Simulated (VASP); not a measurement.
Here is a VASP 6.6.1 calculation.

Contents of INCAR:

```
PREC = Accurate ; ENCUT = 520
EDIFF = 1E-6 ; ISMEAR = 0
SIGMA = 0.03 ; LREAL = F
LASPH = T ; NELM = 100
ALGO = Normal ; ISIF = 2
LWAVE = F ; LCHARG = T
GGA = PE ; IVDW = 12
LELF = T ; LVHAR = T
NBANDS = 35
```

Contents of KPOINTS:

```
Automatic mesh
0
Gamma
  10 10 3
```

File POSCAR:

```
SnSe2
1.0
   -3.8390485956      0.0000000000      0.0000000000
   -1.9195242978     -3.3247136102      0.0000000000
    0.0000000000      0.0000000000     12.7732622210
Sn Se
2 4
Direct
    0.0000000000      0.0000000000      0.7059626985
    0.0000000000      0.0000000000      0.2353208995
    0.3333333333      0.3333333333      0.8307547815
    0.3333333333      0.3333333333      0.3601129825
    0.6666666667      0.6666666667      0.1105288164
    0.6666666667      0.6666666667      0.5811706154
```

Potentials or basis: VASP PAW PBE potentials, release 64 (Sn_d, Se).

The run is started by

```sh
$ cat potpaw_PBE.64/Sn_d/POTCAR potpaw_PBE.64/Se/POTCAR > POTCAR
$ mpirun -np 1 vasp_std > vasp.out
```

(1) Predict the largest force.

(2) Estimate the dispersion energy per atom.

(3) What does it give for the band gap on the k mesh?

Answers

(1) 0.101 eV/Å.

(2) -0.343 eV.

(3) 0.64 eV (least direct gap 0.94 eV).

Caveat: the cell differs from its parent crystal (the distance across one plane changed); semilocal functionals underestimate gaps, and a narrow one can read as zero; spin-orbit coupling is left out, which moves the levels of the heavy elements.

The PBE+D3(BJ) single point behind this (6 atoms in its input) took 2.6 min of wall time on one MPI rank of Intel Xeon 6975P-C (Granite Rapids). The host was shared with other jobs.
